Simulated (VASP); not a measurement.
# MgO in VASP: a series of runs

Runs on MgO. Level: LDA. Tasks: single point.

Program: VASP 6.6.1. These are calculated values, not measurements. Logs are shortened: lines on timing, memory, paths and dates and some standing lists are left out, and cuts for length are marked.

## 1. The cell of the first run

The cell holds a slab with vacuum, 2 atoms: a = 3.375 Å, b = 3.375 Å, c = 28.000 Å, α = 90.00°, β = 90.00°, γ = 120.00°.

## 2. Single point, LDA

INCAR reads:

```
  ALGO = Normal
  DIPOL = 0.5 0.5 0.500
  EDIFF = 1E-6
  ENCUT = 520
  GGA_COMPAT = F
  IDIPOL = 3
  ISIF = 2
  ISMEAR = 0
  LASPH = T
  LCHARG = F
  LDIPOL = T
  LREAL = F
  LWAVE = F
  NBANDS = 11
  NELM = 120
  NELMDL = -8
  PREC = Accurate
  SIGMA = 0.02
```

KPOINTS reads:

```
k-points
0
Gamma
  9 9 1
```

POSCAR reads:

```
MgO
1.0
    3.3750000000      0.0000000000      0.0000000000
   -1.6875000000      2.9228357378      0.0000000000
    0.0000000000      0.0000000000     28.0000000000
Mg O
1 1
Direct
    0.3333333333      0.6666666667      0.5051071429
    0.6666666667      0.3333333333      0.4948928571
```

Potentials or basis: VASP PAW LDA potentials, release 64 (Mg, O).

Launch:

```console
cat potpaw_LDA.64/Mg/POTCAR potpaw_LDA.64/O/POTCAR > POTCAR
mpirun -np 1 vasp_std > vasp.out
```

OUTCAR:

```text
EDIFF = 1E-6
   ENCUT = 520
   ISIF = 2
   ISMEAR = 0
   LASPH = T
   LREAL = F
   NELM = 120
   NELMDL = -8
   PREC = Accurate

 ion  position               nearest neighbor table
   1  0.333  0.667  0.505-   2 1.97   2 1.97   2 1.97
   2  0.667  0.333  0.495-   1 1.97   1 1.97   1 1.97

  LATTYP: Found a hexagonal cell.
 ALAT       =     3.3750000000
 C/A-ratio  =     8.2962962963

  Lattice vectors:

 A1 = (   3.3750000000,   0.0000000000,   0.0000000000)
 A2 = (  -1.6875000000,   2.9228357378,   0.0000000000)
 A3 = (   0.0000000000,   0.0000000000,  28.0000000000)

Analysis of symmetry for initial positions (statically):
=====================================================================
 Subroutine PRICEL returns:
 Original cell was already a primitive cell.

 Routine SETGRP: Setting up the symmetry group for a
 hexagonal supercell.

 Subroutine GETGRP returns: Found  6 space group operations
 (whereof  6 operations were pure point group operations)
 out of a pool of 24 trial point group operations.

The static configuration has the point symmetry C_3v.

Analysis of symmetry for dynamics (positions and initial velocities):
=====================================================================
 Subroutine PRICEL returns:
 Original cell was already a primitive cell.

 Routine SETGRP: Setting up the symmetry group for a
 hexagonal supercell.

 Subroutine GETGRP returns: Found  6 space group operations
 (whereof  6 operations were pure point group operations)
 out of a pool of 24 trial point group operations.

The dynamic configuration has the point symmetry C_3v.

 Subroutine INISYM returns: Found  6 space group operations
 (whereof  6 operations are pure point group operations),
 and found     1 'primitive' translations

----------------------------------------------------------------------------------------

                                     Primitive cell

  volume of cell :     276.2080

  direct lattice vectors                    reciprocal lattice vectors
     3.375000000  0.000000000  0.000000000     0.296296296  0.171066746  0.000000000
    -1.687500000  2.922835738  0.000000000     0.000000000  0.342133493  0.000000000
     0.000000000  0.000000000 28.000000000     0.000000000  0.000000000  0.035714286

  length of vectors
     3.375000000  3.375000000 28.000000000     0.342133493  0.342133493  0.035714286

  position of ions in fractional coordinates (direct lattice)
     0.333333333  0.666666667  0.505107143
[... 78 lines left out ...]
   EMIN   =  10.00;   EMAX   =-10.00  energy-range for DOS
   EFERMI =   0.00;   METHOD = LEGACY
   ISMEAR =     0;   SIGMA  =   0.02  broadening in eV -4-tet -1-fermi 0-gaus
   EFERMI_NEDOS =   21; number of points for ismear=-14 and -15
   IALGO  =     38    algorithm
   IMIX   =      4    mixing-type and parameters
     AMIX     =   0.40;   BMIX     =  1.00
     AMIX_MAG =   1.60;   BMIX_MAG =  1.00
  volume/ion in A,a.u.               =     138.10       931.97
  Fermi-wavevector in a.u.,A,eV,Ry     =   0.502758  0.950076  3.439092  0.252766
  Thomas-Fermi vector in A             =   1.511937
   LORBIT       =      0    0 simple, 1 ext, 2 COOP (PROOUT), +10 PAW based schemes
   GGA     = CA    functional components
   LHFCALC =     F    Hartree Fock is set to
   AEXX    =    0.0000 exact exchange contribution
   IVDW    =     0    specifies the selected vdW correction
   LEPSILON=     F    determine dielectric tensor
   LRPA    =     F    only Hartree local field effects (RPA)
 non-spin polarized calculation
 Gauss-broadening in eV      SIGMA  =   0.02
  energy-cutoff  :      520.00
  volume of cell :      276.21
 maximum number of plane-waves:      7473
 NGX is ok and might be reduce to    28
   NGX = 13   NGY = 13   NGZ =105

 number of electron       8.0000000 magnetization

 dipolmoment           0.000000      0.000000     -0.137037 electrons x Angstroem

 Free energy of the ion-electron system (eV)
  ---------------------------------------------------
  ext. energy  EPLUGINS =         0.00000000
  ---------------------------------------------------
  free energy    TOTEN  =       -11.70234593 eV

  energy without entropy =      -11.70234593  energy(sigma->0) =      -11.70234593

 E-fermi :  -5.1905     XC(G=0):  -1.4137

 val. band max:       -5.3485042720   @ k =   0.3333   0.3333   0.0000
 cond. band min:      -2.7416417431   @ k =   0.0000   0.0000   0.0000
 fundamental gap:      2.6068625289
 Fermi energy:        -5.1904606766

 k-point     1 :       0.0000    0.0000    0.0000
  band No.  band energies     occupation
      1     -20.2579      2.00000
      2      -6.3596      2.00000
      3      -5.6373      2.00000
      4      -5.6373      2.00000
      5      -2.7416      0.00000
      6      -0.6503      0.00000
      7      -0.2171      0.00000
      8       0.4998      0.00000
      9       1.2402      0.00000
     10       1.9917      0.00000
     11       2.0717      0.00000
[... 141 lines left out ...]
 k-point    12 :       0.3333    0.3333    0.0000
  band No.  band energies     occupation
      1     -19.8470      2.00000
      2      -6.9703      2.00000
      3      -6.9225      2.00000
      4      -5.3485      2.00000
      5       1.5760      0.00000
      6       2.0945      0.00000
      7       3.5803      0.00000
      8       4.4756      0.00000
      9       4.8613      0.00000
     10       5.3039      0.00000
     11       5.3470      0.00000

------------------------ aborting loop because EDIFF is reached ----------------------------------------

 vacuum level on the upper side and lower side of the slab       (xc-potential included)        -1.244         1.224

  FORCE on cell =-STRESS in cart. coord.  units (eV):
  Direction    XX          YY          ZZ          XY          YZ          ZX
  --------------------------------------------------------------------------------------
  -------------------------------------------------------------------------------------
  Total       -2.9636324     -2.9636324     -0.4741788      0.0000000      0.0000000      0.0000000
  in kB      -17.1909033    -17.1909033     -2.7505309      0.0000000      0.0000000      0.0000000
  external PRESSURE =     -12.3774458 kB  Pullay stress =       0.0000000 kB

 VOLUME and BASIS-vectors are now :
 -----------------------------------------------------------------------------
  energy-cutoff  :      520.00
  volume of cell :      276.21
      direct lattice vectors                 reciprocal lattice vectors
     3.375000000  0.000000000  0.000000000     0.296296296  0.171066746  0.000000000
    -1.687500000  2.922835738  0.000000000     0.000000000  0.342133493  0.000000000
     0.000000000  0.000000000 28.000000000     0.000000000  0.000000000  0.035714286

 POSITION                                       TOTAL-FORCE (eV/Angst)
 -----------------------------------------------------------------------------------
     -0.00000      1.94856     14.14300         0.000000     -0.000000     -1.608920
      1.68750      0.97428     13.85700        -0.000000      0.000000      1.608920
 -----------------------------------------------------------------------------------
    total drift:                                0.000000      0.000000     -0.000392

  FREE ENERGIE OF THE ION-ELECTRON SYSTEM (eV)
  ---------------------------------------------------
  free  energy   TOTEN  =       -11.7023459284 eV

  energy  without entropy=      -11.7023459284  energy(sigma->0) =      -11.70234593

 vacuum level on the upper side and lower side of the slab        -0.726         1.833
```

OSZICAR:

```text
N       E                     dE             d eps       ncg     rms          rms(c)
DAV:   1     0.644178536551E+02    0.64418E+02   -0.24687E+03   280   0.455E+02
DAV:   2    -0.319653359084E+01   -0.67614E+02   -0.59750E+02   400   0.100E+02
DAV:   3    -0.147463909387E+02   -0.11550E+02   -0.11531E+02   330   0.552E+01
[... 17 lines left out ...]
DAV:  21    -0.117023362514E+02   -0.28262E-04   -0.23420E-06   317   0.538E-03    0.114E-03
DAV:  22    -0.117023402508E+02   -0.39994E-05   -0.51682E-07   319   0.289E-03    0.751E-04
DAV:  23    -0.117023443808E+02   -0.41300E-05   -0.10704E-07   297   0.131E-03    0.185E-04
DAV:  24    -0.117023454648E+02   -0.10840E-05   -0.11456E-08   323   0.370E-04    0.203E-04
DAV:  25    -0.117023459284E+02   -0.46361E-06   -0.15235E-08   306   0.360E-04
   1 F= -.11702346E+02 E0= -.11702346E+02  d E =-.211701E-30
```

Wall time 36 s (1 thread of Intel Xeon 6975P-C (Granite Rapids), shared host); peak memory 0.32 GiB.

What came out:

- Free energy: -11.7023 eV
- Largest force: 1.609 eV/Å
- Band gap on the k mesh: 2.61 eV, indirect (least direct gap 2.90 eV)

Forces on the atoms (eV/Å):
```
Mg   0.000  0.000 -1.609
O    0.000  0.000  1.609
```

## 3. Single point, LDA

INCAR reads:

```
  PREC = Accurate
  ENCUT = 520
  EDIFF = 1E-6
  ISMEAR = 0
  SIGMA = 0.02
  LREAL = F
  LASPH = T
  NELM = 120
  ALGO = Normal
  ISIF = 2
  LWAVE = F
  LCHARG = F
  LDIPOL = T
  IDIPOL = 3
  DIPOL = 0.5 0.5 0.500
  GGA = CA
  NBANDS = 11
  GGA_COMPAT = F
  NELMDL = -8
```

KPOINTS reads:

```
regular mesh
0
Gamma
  9 9 1
```

POSCAR reads:

```
MgO
1.0
    3.3750000000      0.0000000000      0.0000000000
   -1.6875000000      2.9228357378      0.0000000000
    0.0000000000      0.0000000000     28.0000000000
Mg O
1 1
Direct
    0.3333333333      0.6666666667      0.5101964286
    0.6666666667      0.3333333333      0.4898035714
```

Potentials or basis: VASP PAW LDA potentials, release 64 (Mg, O).

Launch:

```console
cat potpaw_LDA.64/Mg/POTCAR potpaw_LDA.64/O/POTCAR > POTCAR
mpirun -np 1 vasp_std > vasp.out
```

It took 40 s on 1 thread of Intel Xeon 6975P-C (Granite Rapids), shared host; peak memory 0.32 GiB.

It converged, with:

```yaml
Free_energy: -11.0288 eV
Largest_force: 3.089 eV/Å
Band_gap_on_the_k_mesh: 1.75 eV, direct
```

Forces on the atoms (eV/Å):
```
Mg   0.000  0.000 -3.089
O    0.000  0.000  3.089
```

Levels at points of the mesh, in eV from the valence-band top:
```
           k point  band 1  band 2  band 3  band 4  band 5  band 6  band 7  band 8
(0.00, 0.00, 0.00)  -14.78   -1.33    0.00    0.00    1.75    3.94    4.43    5.39
```

## 4. Single point, LDA

INCAR reads:

```
SYSTEM = MgO
ALGO = Normal
DIPOL = 0.5 0.5 0.500
EDIFF = 1E-6
ENCUT = 520
GGA = CA
GGA_COMPAT = .FALSE.
IDIPOL = 3
ISIF = 2
ISMEAR = 0
LASPH = .TRUE.
LCHARG = .FALSE.
LDIPOL = .TRUE.
LREAL = .FALSE.
LWAVE = .FALSE.
NBANDS = 11
NELM = 120
NELMDL = -8
PREC = Accurate
SIGMA = 0.02
```

KPOINTS reads:

```
k-points
0
G
  9 9 1
  0 0 0
```

POSCAR reads:

```
MgO
1.0
    3.3750000000      0.0000000000      0.0000000000
   -1.6875000000      2.9228357378      0.0000000000
    0.0000000000      0.0000000000     28.0000000000
Mg O
1 1
Direct
    0.3333333333      0.6666666667      0.5153035714
    0.6666666667      0.3333333333      0.4846964286
```

Launch:

```console
cat potpaw_LDA.64/Mg/POTCAR potpaw_LDA.64/O/POTCAR > POTCAR
mpirun -np 1 vasp_std > vasp.out
```

Wall time 42 s (1 thread of Intel Xeon 6975P-C (Granite Rapids), shared host); peak memory 0.32 GiB.

Results (log left out):

```yaml
Free_energy: -9.9583 eV
Largest_force: 4.343 eV/Å
Band_gap_on_the_k_mesh: 0.71 eV, direct
```

Forces on the atoms (eV/Å):
```
Mg   0.000  0.000 -4.343
O    0.000  0.000  4.343
```

Levels at points of the mesh, in eV from the valence-band top:
```tsv
k point	band 2	band 3	band 4	band 5	band 6	band 7
(0.00, 0.00, 0.00)	-2.18	0.00	0.00	0.71	3.07	3.65
```
